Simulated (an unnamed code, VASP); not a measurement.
## Ba: VASP beside the unnamed code

File INCAR:

```
SYSTEM = Ba
PREC = Accurate ; ENCUT = 600
EDIFF = 1E-7 ; ISMEAR = 0
SIGMA = 0.1 ; LREAL = .False.
LASPH = .True. ; NELM = 60
ALGO = Fast ; ISIF = 3
LWAVE = .False. ; LCHARG = .False.
GGA = PS ; IBRION = 2
NSW = 100 ; EDIFFG = -0.005
```

File KPOINTS:

```
Automatic mesh
0
Gamma
  12 12 12
  0 0 0
```

Contents of POSCAR:

```
Ba
1.0
    2.0663673323     -3.5870854221      0.0000000000
    2.0663673323      3.5870854221      0.0000000000
    0.0000000000      0.0000000000      3.8160806382
Ba
1
Direct
    0.0000000000      0.0000000000      0.0000000000
```

Input for the unnamed code:

```yaml
crystal:
  lattice:
    - [2.0663673323, -3.5870854221, 0.0]
    - [2.0663673323, 3.5870854221, 0.0]
    - [0.0, 0.0, 3.8160806382]
  atoms:
    - { symbol: Ba, position: [0.0, 0.0, 0.0] }
basis:
  ecutwfc: 420
kpoints:
  mp_grid: { grid: [12, 12, 12] }
hamiltonian:
  xc: pbesol
scf:
  occupations: { method: gaussian, width: 0.1 }
output:
  forces: true
  stress: true
  eigenvalues: true
  write_density: true
  write_potential: true
  elf: true
  volumetric_format: npy
relax:
  adjacent_minimum: "off"
  f_tol: 0.005
  max_steps: 80
  cell: { stress_tol: 0.05 }
```

Alike in both runs: task relaxation of cell and atoms; functional PBEsol; k mesh 12 × 12 × 12; occupations gaussian, width 0.1 eV; no spin polarisation.

```csv
,VASP,unnamed code
version,VASP 6.6.1,unnamed code
potentials or method,"VASP PAW PBE potentials, release 64 (Ba_sv)","scalar-relativistic, plane waves, PAW"
plane-wave cutoff (eV),600,420
valence electrons in the cell,10,10
```

```tsv
	VASP	unnamed code	unnamed code less VASP
gap on the k mesh at the Fermi level, each at its own relaxed structure (eV)	none	none	-
relaxed volume (Å³/atom)	57.34	56.54	-0.801
relaxed length of the cell vector where the two differ most in proportion (Å)	3.844	3.817	-0.0272
```

VASP's potentials were made for PBE, not for PBEsol. A gap of «none» marks a metal or a gap that the smearing closes.

Spin-orbit coupling is off throughout.

Run times:

- unnamed code: 34 s of wall time on 1 thread of an Arm Neoverse V1, started by `dft run input.yaml --threads 1 --pin off --max-ram 2560MiB --backend cpu --events-out ev --progress --plain --runs-dir out`.

Each run was timed once on a shared host, so it is rough. The unnamed code's time covers its whole relaxation, of 3 steps. The unnamed code was a development build. These times show the scale of the cost.
